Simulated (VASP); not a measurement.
# Cd in VASP: single point with PBE

Aim: the single point of Cd with PBE.

Program: VASP 6.6.1. These are calculated values, not measurements. Logs are shortened: lines on timing, memory, paths and dates and some standing lists are left out, and cuts for length are marked.

## 1. The cell of the first run

The cell holds a sublattice, 1 atom: a = 4.159 Å, b = 4.159 Å, c = 4.159 Å, α = 90.00°, β = 90.00°, γ = 90.00°.

## 2. Single point, PBE

The input, INCAR:

```
ALGO = Normal
EDIFF = 1E-6
ENCUT = 400
GGA = PE
GGA_COMPAT = F
ISIF = 2
ISMEAR = 0
LASPH = T
LCHARG = T
LELF = T
LREAL = F
LVHAR = T
LWAVE = F
NBANDS = 12
NELM = 120
PREC = Accurate
SIGMA = 0.1
```

The input, KPOINTS:

```
k-points
0
Gamma
  8 8 8
```

The input, POSCAR:

```
Cd
1.0
    4.1594188900      0.0000000000      0.0000000000
    0.0000000000      4.1594188900      0.0000000000
    0.0000000000      0.0000000000      4.1594188900
Cd
1
Direct
    0.0000000000      0.0000000000      0.0000000000
```

Potentials or basis: VASP PAW PBE potentials, release 64 (Cd).

Launch:

```bash
cat potpaw_PBE.64/Cd/POTCAR > POTCAR
mpirun -np 1 vasp_std > vasp.out
```

OUTCAR:

```text
EDIFF = 1E-6
   ENCUT = 400
   GGA = PE
   ISIF = 2
   ISMEAR = 0
   LASPH = T
   LREAL = F
   NELM = 120
   PREC = Accurate

 ion  position               nearest neighbor table
   1  0.000  0.000  0.000-

  LATTYP: Found a simple cubic cell.
 ALAT       =     4.1594188900

  Lattice vectors:

 A1 = (   4.1594188900,   0.0000000000,   0.0000000000)
 A2 = (   0.0000000000,   4.1594188900,   0.0000000000)
 A3 = (   0.0000000000,   0.0000000000,   4.1594188900)

Analysis of symmetry for initial positions (statically):
=====================================================================
 Subroutine PRICEL returns:
 Original cell was already a primitive cell.

 Routine SETGRP: Setting up the symmetry group for a
 simple cubic supercell.

 Subroutine GETGRP returns: Found 48 space group operations
 (whereof 48 operations were pure point group operations)
 out of a pool of 48 trial point group operations.

The static configuration has the point symmetry O_h .

Analysis of symmetry for dynamics (positions and initial velocities):
=====================================================================
 Subroutine PRICEL returns:
 Original cell was already a primitive cell.

 Routine SETGRP: Setting up the symmetry group for a
 simple cubic supercell.

 Subroutine GETGRP returns: Found 48 space group operations
 (whereof 48 operations were pure point group operations)
 out of a pool of 48 trial point group operations.

The dynamic configuration has the point symmetry O_h .

 Subroutine INISYM returns: Found 48 space group operations
 (whereof 48 operations are pure point group operations),
 and found     1 'primitive' translations

----------------------------------------------------------------------------------------

                                     Primitive cell

  volume of cell :      71.9611

  direct lattice vectors                    reciprocal lattice vectors
     4.159418890  0.000000000  0.000000000     0.240418199  0.000000000  0.000000000
     0.000000000  4.159418890  0.000000000     0.000000000  0.240418199  0.000000000
     0.000000000  0.000000000  4.159418890     0.000000000  0.000000000  0.240418199

  length of vectors
     4.159418890  4.159418890  4.159418890     0.240418199  0.240418199  0.240418199

  position of ions in fractional coordinates (direct lattice)
     0.000000000  0.000000000  0.000000000

  ion indices of the primitive-cell ions
   primitive index   ion index
                 1           1

----------------------------------------------------------------------------------------

 KPOINTS: k-points

Automatic generation of k-mesh.
 Grid dimensions read from file:
 generate k-points for:    8    8    8

 Generating k-lattice:

  Cartesian coordinates                     Fractional coordinates (reciprocal lattice)
     0.030052275  0.000000000  0.000000000     0.125000000  0.000000000  0.000000000
     0.000000000  0.030052275  0.000000000     0.000000000  0.125000000  0.000000000
     0.000000000  0.000000000  0.030052275     0.000000000  0.000000000  0.125000000

  Length of vectors
     0.030052275  0.030052275  0.030052275

  Shift w.r.t. Gamma in fractional coordinates (k-lattice)
     0.000000000  0.000000000  0.000000000

 Subroutine IBZKPT returns following result:
 ===========================================

 Found     35 irreducible k-points:

 Following reciprocal coordinates:
            Coordinates               Weight
  0.000000  0.000000  0.000000      1.000000
  0.125000  0.000000  0.000000      6.000000
  0.250000  0.000000  0.000000      6.000000
  0.375000  0.000000  0.000000      6.000000
  0.500000  0.000000  0.000000      3.000000
  0.125000  0.125000  0.000000     12.000000
[... 16 lines left out ...]
  0.375000  0.375000  0.125000     24.000000
  0.500000  0.375000  0.125000     24.000000
 [... further k-points ...]
   k-points           NKPTS =     35   k-points in BZ     NKDIM =     35   number of bands    NBANDS=     12
   number of dos      NEDOS =    301   number of ions     NIONS =      1
   total plane-waves  NPLWV =  21952
   dimension x,y,z NGX =    28 NGY =   28 NGZ =   28
   dimension x,y,z NGXF=    56 NGYF=   56 NGZF=   56
   ions per type =               1
   NGX,Y,Z   is equivalent  to a cutoff of  11.19, 11.19, 11.19 a.u.
   NGXF,Y,Z  is equivalent  to a cutoff of  22.38, 22.38, 22.38 a.u.
 SYSTEM =  unknown system
   PREC   = accura    normal or accurate (medium, high low for compatibility)
   ISTART =      0    job   : 0-new  1-cont  2-samecut
   ICHARG =      2    charge: 1-file 2-atom 10-const
   ISPIN  =      1    spin polarized calculation?
   LNONCOLLINEAR =      F non collinear calculations
   LSORBIT =      F    spin-orbit coupling
   LASPH  =      T    aspherical Exc in radial PAW
   ENCUT  =  400.0 eV  29.40 Ry    5.42 a.u.   6.78  6.78  6.78*2*pi/ulx,y,z
   NELM   =    120;   NELMIN=  2; NELMDL= -5     # of ELM steps
   EDIFF  = 0.1E-05   stopping-criterion for ELM
   LREAL  =      F    real-space projection
   EDIFFG = 0.1E-04   stopping-criterion for IOM
   NSW    =      0    number of steps for IOM
   IBRION =     -1    ionic relax: 0-MD 1-quasi-New 2-CG
   NFREE  =      0    steps in history (QN), initial steepest desc. (CG)
   ISIF   =      2    stress and relaxation
   ISYM   =      2    0-nonsym 1-usesym 2-fastsym
   POTIM  = 0.5000    time-step for ionic-motion
   TEBEG  =    0.0;   TEEND  =   0.0 temperature during run
   PSTRESS=    0.0 pullay stress
   NELECT =      12.0000    total number of electrons
   NUPDOWN=      -1.0000    fix difference up-down
   EMIN   =  10.00;   EMAX   =-10.00  energy-range for DOS
   EFERMI =   0.00;   METHOD = LEGACY
   ISMEAR =     0;   SIGMA  =   0.10  broadening in eV -4-tet -1-fermi 0-gaus
   EFERMI_NEDOS =   21; number of points for ismear=-14 and -15
   IALGO  =     38    algorithm
   IMIX   =      4    mixing-type and parameters
     AMIX     =   0.40;   BMIX     =  1.00
     AMIX_MAG =   1.60;   BMIX_MAG =  1.00
  volume/ion in A,a.u.               =      71.96       485.62
  Fermi-wavevector in a.u.,A,eV,Ry     =   0.901092  1.702817 11.047485  0.811967
  Thomas-Fermi vector in A             =   2.024131
   LORBIT       =      0    0 simple, 1 ext, 2 COOP (PROOUT), +10 PAW based schemes
   GGA     = PE    functional components
   LHFCALC =     F    Hartree Fock is set to
   AEXX    =    0.0000 exact exchange contribution
   IVDW    =     0    specifies the selected vdW correction
   LEPSILON=     F    determine dielectric tensor
   LRPA    =     F    only Hartree local field effects (RPA)
 non-spin polarized calculation
 Gauss-broadening in eV      SIGMA  =   0.10
  energy-cutoff  :      400.00
  volume of cell :       71.96
 maximum number of plane-waves:      1357
 NGX is ok and might be reduce to    28
   NGX = 13   NGY = 13   NGZ = 13

 number of electron      12.0000019 magnetization

 Free energy of the ion-electron system (eV)
  ---------------------------------------------------
  ext. energy  EPLUGINS =         0.00000000
  ---------------------------------------------------
  free energy    TOTEN  =        -0.13154871 eV

  energy without entropy =       -0.13154738  energy(sigma->0) =       -0.13154805

 E-fermi :  -1.5480     XC(G=0):  -5.6429

 val. band max:       -1.7748260708   @ k =   0.5000   0.5000   0.5000
 cond. band min:      -1.2996094378   @ k =   0.5000   0.0000   0.0000
 fundamental gap:      0.4752166330
 Fermi energy:        -1.5479607775

 k-point     1 :       0.0000    0.0000    0.0000
  band No.  band energies     occupation
      1      -9.8562      2.00000
      2      -9.8562      2.00000
      3      -9.7381      2.00000
      4      -9.7381      2.00000
      5      -9.7381      2.00000
      6      -5.3448      2.00000
      7       3.4978      0.00000
      8       3.4978      0.00000
      9       3.4978      0.00000
     10       5.2277      0.00000
     11       6.0778      0.00000
     12       6.0778      0.00000

 k-point     2 :       0.1250    0.0000    0.0000
  band No.  band energies     occupation
      1      -9.8549      2.00000
      2      -9.8416      2.00000
      3      -9.7423      2.00000
      4      -9.7423      2.00000
      5      -9.7374      2.00000
      6      -5.2275      2.00000
      7       2.2507      0.00000
      8       3.6140      0.00000
      9       3.6140      0.00000
     10       5.5704      0.00000
     11       6.1943      0.00000
     12       7.3485      0.00000

 k-point     3 :       0.2500    0.0000    0.0000
  band No.  band energies     occupation
      1      -9.8526      2.00000
      2      -9.8074      2.00000
      3      -9.7536      2.00000
      4      -9.7536      2.00000
      5      -9.7362      2.00000
      6      -4.8902      2.00000
      7       0.5897      0.00000
      8       3.9317      0.00000
      9       3.9317      0.00000
     10       5.9724      0.00000
     11       6.5421      0.00000
     12       9.3711      0.00000

 k-point     4 :       0.3750    0.0000    0.0000
  band No.  band energies     occupation
      1      -9.8503      2.00000
      2      -9.7740      2.00000
      3      -9.7651      2.00000
      4      -9.7651      2.00000
      5      -9.7353      2.00000
      6      -4.4174      2.00000
      7      -0.7291      0.00000
      8       4.3300      0.00000
      9       4.3300      0.00000
     10       6.5933      0.00000
     11       7.1016      0.00000
     12       8.6144      0.00000

 k-point     5 :       0.5000    0.0000    0.0000
  band No.  band energies     occupation
      1      -9.8491      2.00000
      2      -9.7694      2.00000
      3      -9.7694      2.00000
      4      -9.7596      2.00000
      5      -9.7347      2.00000
      6      -4.1346      2.00000
      7      -1.2996      0.00044
      8       4.5352      0.00000
      9       4.5352      0.00000
     10       7.3499      0.00000
     11       7.5980      0.00000
     12       7.6152      0.00000
[... 228 lines left out ...]
      1      -9.8071      2.00000
      2      -9.7863      2.00000
      3      -9.7696      2.00000
      4      -9.7567      2.00000
      5      -9.7457      2.00000
      6      -3.8576      2.00000
      7      -0.1419      0.00000
      8       1.6365      0.00000
      9       3.6073      0.00000
     10       5.2856      0.00000
     11       7.3191      0.00000
     12       8.6847      0.00000

 k-point    22 :       0.5000    0.2500    0.1250
  band No.  band energies     occupation
      1      -9.8054      2.00000
      2      -9.7920      2.00000
      3      -9.7743      2.00000
      4      -9.7561      2.00000
      5      -9.7317      2.00000
      6      -3.5798      2.00000
      7      -0.7091      0.00000
      8       1.9026      0.00000
      9       3.8593      0.00000
     10       4.7580      0.00000
     11       6.8897      0.00000
     12       8.9063      0.00000

 k-point    23 :       0.3750    0.3750    0.1250
  band No.  band energies     occupation
      1      -9.8017      2.00000
      2      -9.7946      2.00000
      3      -9.7683      2.00000
      4      -9.7679      2.00000
      5      -9.7193      2.00000
      6      -3.3949      2.00000
      7       0.3192      0.00000
      8       0.3207      0.00000
      9       3.9912      0.00000
     10       4.1104      0.00000
     11       7.6839      0.00000
     12       8.0914      0.00000

 k-point    24 :       0.5000    0.3750    0.1250
  band No.  band energies     occupation
      1      -9.8078      2.00000
      2      -9.7915      2.00000
      3      -9.7728      2.00000
      4      -9.7675      2.00000
      5      -9.7065      2.00000
      6      -3.1190      2.00000
      7      -0.2479      0.00000
      8       0.5835      0.00000
      9       3.5370      0.00000
     10       4.2791      0.00000
     11       7.4269      0.00000
     12       8.2495      0.00000

 [... further k-points ...]

------------------------ aborting loop because EDIFF is reached ----------------------------------------

  FORCE on cell =-STRESS in cart. coord.  units (eV):
  Direction    XX          YY          ZZ          XY          YZ          ZX
  --------------------------------------------------------------------------------------
  -------------------------------------------------------------------------------------
  Total       -0.3188266     -0.3188266     -0.3188266      0.0000000      0.0000000     -0.0000000
  in kB       -7.0985089     -7.0985089     -7.0985089      0.0000000      0.0000000     -0.0000000
  external PRESSURE =      -7.0985089 kB  Pullay stress =       0.0000000 kB

 VOLUME and BASIS-vectors are now :
 -----------------------------------------------------------------------------
  energy-cutoff  :      400.00
  volume of cell :       71.96
      direct lattice vectors                 reciprocal lattice vectors
     4.159418890  0.000000000  0.000000000     0.240418199  0.000000000  0.000000000
     0.000000000  4.159418890  0.000000000     0.000000000  0.240418199  0.000000000
     0.000000000  0.000000000  4.159418890     0.000000000  0.000000000  0.240418199

 POSITION                                       TOTAL-FORCE (eV/Angst)
 -----------------------------------------------------------------------------------
      0.00000      0.00000      0.00000         0.000000      0.000000      0.000000
 -----------------------------------------------------------------------------------
    total drift:                               -0.000000     -0.000000     -0.000000

  FREE ENERGIE OF THE ION-ELECTRON SYSTEM (eV)
  ---------------------------------------------------
  free  energy   TOTEN  =        -0.1315487134 eV

  energy  without entropy=       -0.1315473781  energy(sigma->0) =       -0.13154805
```

Run time: 20 s. Hardware: 1 thread of Intel Xeon 8259CL, shared host; peak memory 0.16 GiB.

Results:

```yaml
Free_energy: -0.1315 eV
Pressure: -0.7 GPa
Band_gap_on_the_k_mesh: 0.48 eV (least direct gap 2.77 eV)
```
